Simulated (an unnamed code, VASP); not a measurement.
## Sn: VASP beside the unnamed code

```
CELL_PARAMETERS angstrom
2.93317 0.00000 0.00000
0.00000 2.93317 0.00000
0.00000 0.00000 2.93317
ATOMIC_POSITIONS crystal
Sn 0.00000 0.00000 0.00000
```

Alike in both runs: task relaxation of cell and atoms; functional PBE; k mesh 14 × 14 × 14; occupations fermi-dirac, width 0.03 eV; no spin polarisation.

|  | VASP | unnamed code |
| --- | --- | --- |
| version | VASP 6.6.1 | unnamed code |
| potentials or method | VASP PAW PBE potentials, release 64 (Sn_d) | PAW with the unnamed code's earlier generated frozen-core files (soft_1), scalar-relativistic |
| plane-wave cutoff (eV) | 600 | 420 |
| valence electrons in the cell | 14 | 14 |

```tsv
	VASP	unnamed code	unnamed code less VASP
gap on the k mesh at the Fermi level, each at its own relaxed structure (eV)	none	none	-
relaxed volume (Å³/atom)	29.40	29.43	+0.026
relaxed cell length with the largest relative difference (Å)	3.087	3.087	+0.0009
```

A gap of «none» marks a metal or a gap that the smearing closes.

Noted on VASP's run: the volume moved by over 15 %.

Cost of the runs:

- unnamed code: 10 s of wall time on 1 thread of an Arm Neoverse V1, started by `dft run input.yaml --threads 1 --pin off --max-ram 2048MiB --backend cpu --events-out ev --progress --plain --runs-dir out`.

Each run was timed once on a host shared with other jobs, which can slow it. The unnamed code's time covers its whole relaxation, of 5 steps. The unnamed code was a development build. These times show the scale of the cost.
